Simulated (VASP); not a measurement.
## SnH2: relaxation of cell and atoms with PBE

The system is SnH2.

```
Sn H
1.0
     3.58204    0.00000    0.00000
    -1.79102    3.10214    0.00000
     0.00000    0.00000    3.57028
Sn H
1 2
Direct
  0.00000 0.00000 0.00000
  0.33333 0.66667 0.50000
  0.66667 0.33333 0.50000
```

The cell was generated, and may not be a known phase.

* Program: VASP 6.6.1
* Task: relaxation of cell and atoms
* Functional: PBE
* Potentials or basis: VASP PAW PBE potentials, release 64 (Sn_d, H)
* Cutoff: 500 eV
* k mesh: 5 × 5 × 4
* Occupations: gaussian, width 0.15 eV
* Spin: no spin polarisation
* Dipole correction: no
* Further INCAR settings: ALGO = Normal; EDIFF = 1e-07; IBRION = 2; EDIFFG = -0.08; NSW = 36; ISIF = 3

The relaxed volume is 10.67 Å³/atom, the relaxed cell is a = 3.369 Å, b = 3.369 Å, c = 3.257 Å, α = 90.00°, β = 90.00°, γ = 120.00° and the space group after relaxing (to 0.1 Å) is P6/mmm (No. 191). The energy gained by relaxing is 75.0 meV/atom, the ionic steps are 4 and the pressure after relaxing is 0.4 GPa. The band gap on the k mesh is zero (bands 8 and 9 overlap by 5.19 eV).

Stress tensor (GPa, compression positive):
```
 0.81  0.00  0.00
 0.00  0.81  0.00
 0.00  0.00 -0.48
```

The path:
```
step  energy change (eV)  largest force (eV/Å)  pressure (GPa)  volume (Å³)
   1              0.0000                0.0000           -7.53        39.67
   2             -0.1451                0.0000           -5.13        36.21
   3             -0.2239                0.0000           -0.67        32.59
   4             -0.2251                0.0000            0.38        32.02
```

Final structure:
```
CELL_PARAMETERS angstrom
3.36898 0.00000 0.00000
-1.68449 2.91762 0.00000
0.00000 0.00000 3.25736
ATOMIC_POSITIONS crystal
Sn 0.00000 0.00000 0.00000
H 0.33333 0.66667 0.50000
H 0.66667 0.33333 0.50000
```

Levels at points of the mesh, in eV from the Fermi level:
```tsv
k point	band 6	band 7	band 8	band 9	band 10	band 11
(0.00, 0.00, 0.00)	-12.36	0.67	1.96	2.77	5.33	5.33
(0.00, 0.00, 0.50)	-8.73	-8.57	2.87	6.16	7.71	7.71
```

Wall time 30 s on 1 thread of Intel(R) Xeon(R) Processor (Emerald Rapids), on a shared host, peak memory 0.16 GiB.

Caveat: the k points lie up to 0.48 Å⁻¹ apart in the final cell, too coarse for converged energies and pressures of a metal; the volume moved by over 15 % at a fixed basis, so the end points are rough; spin-orbit coupling is left out, which moves the levels of the heavy elements.
